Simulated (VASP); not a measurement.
# TiO (F-43m) in VASP: a series of runs, part 2 of 2

VASP 6.6.1. The steps go on from the part before.

## (4) Single point, PBE-based screened hybrid with 25 % exact exchange

File POSCAR:

```
TiO
1.0
    0.0000000000      2.4692916300      2.4692916300
    2.4692916300      0.0000000000      2.4692916300
    2.4692916300      2.4692916300      0.0000000000
Ti O
1 1
Direct
    0.0000000000      0.0000000000      0.0000000000
    0.2500000000      0.2500000000      0.2500000000
```

File INCAR.step1:

```
PREC = Accurate
ENCUT = 520
EDIFF = 1E-5
ISMEAR = -1
SIGMA = 0.05
LREAL = F
LASPH = T
NELM = 80
ALGO = Normal
ISIF = 2
LWAVE = T
LCHARG = F
NBANDS = 16
GGA = PE
```

File INCAR.step2:

```
PREC = Accurate
ENCUT = 520
EDIFF = 1E-6
ISMEAR = -1
SIGMA = 0.05
LREAL = F
LASPH = T
NELM = 80
ALGO = Normal
ISIF = 2
LWAVE = F
LCHARG = F
GGA = PE
LHFCALC = T
AEXX = 0.25
HFSCREEN = 0.6
PRECFOCK = Normal
NBANDS = 16
ISTART = 1
```

File KPOINTS:

```
Automatic mesh
0
Gamma
  5 5 5
```

Potentials or basis: VASP PAW PBE potentials, release 64 (Ti_sv, O).

The run is started by

```bash
> cat potpaw_PBE.64/Ti_sv/POTCAR potpaw_PBE.64/O/POTCAR > POTCAR
> cp INCAR.step1 INCAR
> mpirun -np 1 vasp_std > vasp.out
> cp INCAR.step2 INCAR
> mpirun -np 1 vasp_std > vasp.out
```

OUTCAR:

```text
PREC = Accurate
   ENCUT = 520
   EDIFF = 1E-6
   ISMEAR = -1
   LREAL = F
   LASPH = T
   NELM = 80
   ISIF = 2
   GGA = PE
   LHFCALC = T
   AEXX = 0.25
   HFSCREEN = 0.6
   PRECFOCK = Normal
   ISTART = 1

 ion  position               nearest neighbor table
   1  0.000  0.000  0.000-   2 2.14   2 2.14   2 2.14   2 2.14
   2  0.250  0.250  0.250-   1 2.14   1 2.14   1 2.14   1 2.14

  LATTYP: Found a face centered cubic cell.
 ALAT       =     4.9385832600

  Lattice vectors:

 A1 = (   0.0000000000,   2.4692916300,   2.4692916300)
 A2 = (   2.4692916300,   0.0000000000,   2.4692916300)
 A3 = (   2.4692916300,   2.4692916300,   0.0000000000)

Analysis of symmetry for initial positions (statically):
=====================================================================
 Subroutine PRICEL returns:
 Original cell was already a primitive cell.

 Routine SETGRP: Setting up the symmetry group for a
 face centered cubic supercell.

 Subroutine GETGRP returns: Found 24 space group operations
 (whereof 24 operations were pure point group operations)
 out of a pool of 48 trial point group operations.

The static configuration has the point symmetry T_d .

Analysis of symmetry for dynamics (positions and initial velocities):
=====================================================================
 Subroutine PRICEL returns:
 Original cell was already a primitive cell.

 Routine SETGRP: Setting up the symmetry group for a
 face centered cubic supercell.

 Subroutine GETGRP returns: Found 24 space group operations
 (whereof 24 operations were pure point group operations)
 out of a pool of 48 trial point group operations.

[... 104 lines left out ...]
     AMIX     =   0.40;   BMIX     =  1.00
     AMIX_MAG =   1.60;   BMIX_MAG =  1.00
  volume/ion in A,a.u.               =      15.06       101.60
  Fermi-wavevector in a.u.,A,eV,Ry     =   1.379060  2.606046 25.875663  1.901808
  Thomas-Fermi vector in A             =   2.504065
   LORBIT       =      0    0 simple, 1 ext, 2 COOP (PROOUT), +10 PAW based schemes
   GGA     = PE    functional components
   LHFCALC =     T    Hartree Fock is set to
   PRECFOCK=normal    Normal, Fast or Accurate (Low or Medium for compatibility)
   ENCUT4O =  -1.0   cutoff for four orbital integrals eV
   NKREDX  =     1    reduce k-point grid by
   NKREDY  =     1    reduce k-point grid by
   NKREDZ  =     1    reduce k-point grid by
   AEXX    =    0.2500 exact exchange contribution
   HFSCREEN=    0.6000 screening length (either q_TF or 0.3 A-1)
   HFSCREENC=   0.6000 screening length for correlation (either q_TF or 0.3 A-1)
   ENCUTFOCK=  -1.0 apply spherical cutoff to Coloumb kernel
   IVDW    =     0    specifies the selected vdW correction
   LEPSILON=     F    determine dielectric tensor
   LRPA    =     F    only Hartree local field effects (RPA)
 non-spin polarized calculation
  energy-cutoff  :      520.00
  volume of cell :       30.11
 maximum number of plane-waves:       869
 NGX is ok and might be reduce to    28
  NGX = 20; NGY = 20; NGZ = 20

 number of electron      18.0000007 magnetization

 Free energy of the ion-electron system (eV)
  ---------------------------------------------------
  ext. energy  EPLUGINS =         0.00000000
  ---------------------------------------------------
  free energy    TOTEN  =       -18.58800345 eV

  energy without entropy =      -18.56414743  energy(sigma->0) =      -18.57607544

 E-fermi :   6.6804     XC(G=0):  -9.1312

 val. band max:        6.6655883275   @ k =  -0.4000   0.4000   0.2000
 cond. band min:       6.6868194470   @ k =   0.4000   0.0000   0.0000
 fundamental gap:      0.0212311195
 Fermi energy:         6.6804271179

 k-point     1 :       0.0000    0.0000    0.0000
  band No.  band energies     occupation
      1     -55.8084      2.00000
      2     -30.4342      2.00000
      3     -30.4342      2.00000
      4     -30.4342      2.00000
      5     -15.4751      2.00000
      6      -0.1216      2.00000
[... 167 lines left out ...]
      3     -30.5081      2.00000
      4     -30.4763      2.00000
      5     -15.0322      2.00000
      6      -0.5486      2.00000
[... 8 lines left out ...]
     15      14.6607      0.00000
     16      15.8444      0.00000

------------------------ aborting loop because EDIFF is reached ----------------------------------------

  FORCE on cell =-STRESS in cart. coord.  units (eV):
  Direction    XX          YY          ZZ          XY          YZ          ZX
  --------------------------------------------------------------------------------------
  -------------------------------------------------------------------------------------
  Total       -4.6768818     -4.6768818     -4.6768818     -0.0000000      0.0000000     -0.0000000
  in kB     -248.8397934   -248.8397934   -248.8397934     -0.0000000      0.0000000     -0.0000000
  external PRESSURE =    -248.8397934 kB  Pullay stress =       0.0000000 kB

 VOLUME and BASIS-vectors are now :
 -----------------------------------------------------------------------------
  energy-cutoff  :      520.00
  volume of cell :       30.11
      direct lattice vectors                 reciprocal lattice vectors
     0.000000000  2.469291630  2.469291630    -0.202487221  0.202487221  0.202487221
     2.469291630  0.000000000  2.469291630     0.202487221 -0.202487221  0.202487221
     2.469291630  2.469291630  0.000000000     0.202487221  0.202487221 -0.202487221

 POSITION                                       TOTAL-FORCE (eV/Angst)
 -----------------------------------------------------------------------------------
      0.00000      0.00000      0.00000         0.000000      0.000000      0.000000
      1.23465      1.23465      1.23465        -0.000000     -0.000000     -0.000000
 -----------------------------------------------------------------------------------
    total drift:                                0.000005      0.000002      0.000001

  FREE ENERGIE OF THE ION-ELECTRON SYSTEM (eV)
  ---------------------------------------------------
  free  energy   TOTEN  =       -18.5880034484 eV

  energy  without entropy=      -18.5641474312  energy(sigma->0) =      -18.57607544
```

It took 28 min on 1 thread of Intel Xeon 8259CL, shared host; peak memory 0.27 GiB.

What came out:

- Free energy: -18.5880 eV
- Pressure: -24.9 GPa
- Band gap on the k mesh: zero (bands 9 and 10 overlap by 0.09 eV)

Caveat: the k points lie up to 0.44 Å⁻¹ apart; the PAW data sets were made with another functional, which shifts forces and pressure a little.

## (5) Overview

```csv
screening parameter,gap on the mesh (eV),pressure (GPa)
0.3 1/Å,none,-25.8
0.4 1/Å,none,-25.5
0.6 1/Å,none,-24.9
```

Alike in all rows: task single point; level PBE-based screened hybrid with 25 % exact exchange; potentials or basis VASP PAW PBE potentials, release 64 (Ti_sv, O); no spin polarisation; cell as given; k mesh 5 × 5 × 5; cutoff (eV) 520; smearing fermi-dirac 0.05 eV.

Caveats: all runs use coarse meshes; the PAW data sets were made with another functional, which shifts forces and pressure a little.

Absolute energies hang on the potentials; compare differences alone.

The gap in the log of VASP goes by the Fermi energy; the results here count the filled bands.